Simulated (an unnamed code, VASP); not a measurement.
**RuW9: VASP beside the unnamed code**

```
W Ru
1.0
     1.83812    2.59949    0.00000
    -3.67624    2.59949    0.00000
     0.00000    0.00000   21.00486
W Ru
9 1
Direct
  0.00000 0.00000 0.29078
  0.50000 0.50000 0.29063
  0.50000 0.00000 0.39357
  0.00000 0.50000 0.39376
  0.00000 0.00000 0.49947
  0.50000 0.50000 0.50200
  0.00000 0.50000 0.60943
  0.00000 0.00000 0.70774
  0.50000 0.50000 0.70794
  0.50000 0.00000 0.60470
```

Alike in both runs: functional PBE; k mesh 12 × 8 × 1; occupations methfessel-paxton of order 1, width 0.1 eV; no spin polarisation.

The unnamed code relaxed the structure, and its values are those at the end. VASP's run is a single point on that final structure, the one shown.

```csv
,VASP,unnamed code
version,VASP 6.6.1,unnamed code
potentials or method,"VASP PAW PBE potentials, release 64 (W_sv, Ru_pv), cutoff 520 eV","scalar-relativistic, plane waves, PAW"
valence electrons in the cell,140,142
```

```tsv
	VASP	unnamed code	unnamed code less VASP
gap on the k mesh at the Fermi level (eV)	none	none	-
rms of the force components (eV/Å)	0.013	0.001	-0.0117
```

A gap of «none» marks a metal or a gap that the smearing closes. The functional is the same, so the differences come from potentials, cutoffs and numerics. VASP's potentials hold 140 valence electrons a cell and the unnamed code's 142, so a difference there can come from the potentials and not from the codes. The unnamed code's warnings: vacuum density over bound, xc potential rough in thin density.

Neither program's run includes spin-orbit coupling.

Time and hardware:

|  | VASP | unnamed code |
| --- | --- | --- |
| wall time | not given | 108 s |
| run on | 1 core | 4 threads |
| processor | Intel Xeon 6975P-C (Granite Rapids) | Intel Xeon Platinum 8488C (Sapphire Rapids) |
| launch command | `mpirun -np 1 vasp_std > vasp.out` | `dft run input.yaml --threads 4 --pin off --max-ram 10240MiB --backend cpu --events-out ev --progress --plain --runs-dir out` |

Each time is that of a single run on a shared host, so it is rough. The unnamed code's time covers its whole relaxation, of 6 steps. The unnamed code was a development build.
